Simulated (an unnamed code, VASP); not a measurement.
# NaMgBr3: VASP beside the unnamed code

```
CELL_PARAMETERS angstrom
5.26027 0.00000 0.00000
0.00000 5.26027 0.00000
0.00000 0.00000 5.26027
ATOMIC_POSITIONS crystal
Na 0.00000 0.00000 0.00000
Mg 0.50000 0.50000 0.50000
Br 0.50000 0.50000 0.00000
Br 0.50000 0.00000 0.50000
Br 0.00000 0.50000 0.50000
```

Alike in both runs: task single point; functional PBE; k mesh 4 × 4 × 4; no spin polarisation.

```csv
,VASP,unnamed code
version,VASP 6.6.1,unnamed code
potentials or method,"VASP PAW PBE potentials, release 64 (Na_pv, Mg, Br)","plane waves, PAW"
plane-wave cutoff (eV),520,420
occupations,"gaussian, width 0.01 eV",fixed
valence electrons in the cell,30,40
```

```tsv
	VASP	unnamed code	unnamed code less VASP
gap on the k mesh at the Fermi level (eV)	2.85	2.87	+0.020
pressure (GPa)	0.8	0.8	+0.07
```

VASP's potentials hold 30 valence electrons a cell and the unnamed code's 40, so a difference there can come from the potentials and not from the codes.

How long it took:

- unnamed code: 1.3 s of wall time on 2 threads of an Arm Neoverse V1, started by `dft run input.yaml --threads 2 --pin off --max-ram 3686MiB --backend cpu --events-out ev --progress --plain --runs-dir out`.

Each run was timed once on a shared host, so it is rough. A run may also have computed things that aren't shown. The unnamed code was a development build.
